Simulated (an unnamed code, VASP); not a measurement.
**One calculation of Hf7S, two programs**

```
CELL_PARAMETERS angstrom
5.54359 0.00000 0.00000
0.00000 5.54359 0.00000
0.00000 0.00000 5.54359
ATOMIC_POSITIONS crystal
Hf 0.75452 0.50000 0.00000
Hf 0.24548 0.50000 0.00000
Hf 0.00000 0.75452 0.50000
Hf 0.00000 0.24548 0.50000
Hf 0.50000 0.00000 0.75452
Hf 0.50000 0.00000 0.24548
Hf 0.00000 0.00000 0.00000
S 0.50000 0.50000 0.50000
```

Alike in both runs: functional PBE; k mesh 3 × 3 × 3; occupations gaussian, width 0.2 eV; no spin polarisation.

The unnamed code relaxed the structure, and its values are those at the end. VASP's run is a single point on that final structure, the one shown.

```csv
,VASP,unnamed code
version,VASP 6.6.1,unnamed code
potentials or method,"VASP PAW PBE potentials, release 64 (Hf_pv, S)","scalar-relativistic, plane waves, PAW"
plane-wave cutoff (eV),520,420
valence electrons in the cell,76,188
```

|  | VASP | unnamed code | unnamed code less VASP |
| --- | --- | --- | --- |
| gap on the k mesh at the Fermi level (eV) | none | none | - |
| pressure (GPa) | -0.4 | 0.1 | +0.49 |
| rms of the force components (eV/Å) | 0.027 | 0.011 | -0.0158 |

A gap of «none» marks a metal or a gap that the smearing closes. VASP's potentials hold 76 valence electrons a cell and the unnamed code's 188, so a difference there can come from the potentials and not from the codes.

The k mesh is coarse, so the values compare programs but aren't converged. Spin-orbit coupling is off throughout.

How long it took:

- unnamed code: 19 s of wall time on 1 thread of an Intel Xeon 6975P-C (Granite Rapids), started by `dft run input.yaml --threads 1 --pin off --max-ram 2560MiB --backend cpu --events-out ev --progress --plain --runs-dir out`.

Each time is that of a single run on a host shared with other jobs, which can slow it. The unnamed code's time covers its whole relaxation, of 5 steps. The unnamed code was a development build. These times show the scale of the cost.
